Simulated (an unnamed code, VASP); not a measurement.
# Two plane-wave programs on KBr

```
K Br
1.0
     0.00000    3.62175    3.29250
     3.62175    0.00000    3.29250
     3.62175    3.62175    0.00000
K Br
1 1
Direct
  0.00000 0.00000 0.00000
  0.50000 0.50000 0.50000
```

Change from the starting cell: strain +0.1000 x Voigt [1, 1, 0, 0, 0, 0], atoms carried along.

Alike in both runs: task single point; functional PBE; k mesh 6 × 6 × 6; occupations gaussian, width 0.05 eV; no spin polarisation.

|  | VASP | unnamed code |
| --- | --- | --- |
| version | VASP 6.6.1 | unnamed code |
| potentials or method | VASP PAW PBE potentials, release 64 (K_sv, Br) | scalar-relativistic, plane waves, PAW |
| plane-wave cutoff (eV) | 520 | 420 |
| valence electrons in the cell | 16 | 16 |

VASP gave:

| Item | Value |
| --- | --- |
| gap on the k mesh at the Fermi level (eV) | 3.99 |
| least direct gap on the mesh (eV) | 3.99 |
| pressure (GPa) | -1.1 |
| traceless stress, the component that is largest in VASP (GPa) | 0.90 |

Estimate the unnamed code's values.

gap on the k mesh at the Fermi level (eV): 3.99; least direct gap on the mesh (eV): 3.99; pressure (GPa): -1.1; traceless stress, the component that is largest in VASP (GPa): 0.89.

With one functional, cell and mesh, what is left measures potentials, basis and numerics.

Run times:

- unnamed code: 2.3 s of wall time on 1 thread (processor not recorded), started by `dft run input.yaml --threads 1 --pin off --max-ram 1228MiB --backend cpu --events-out ev --progress --plain --runs-dir out`.

Each run was timed once on a host shared with other jobs, which can slow it. A time includes anything else that the run computed. The unnamed code was a development build. These times show the scale of the cost.
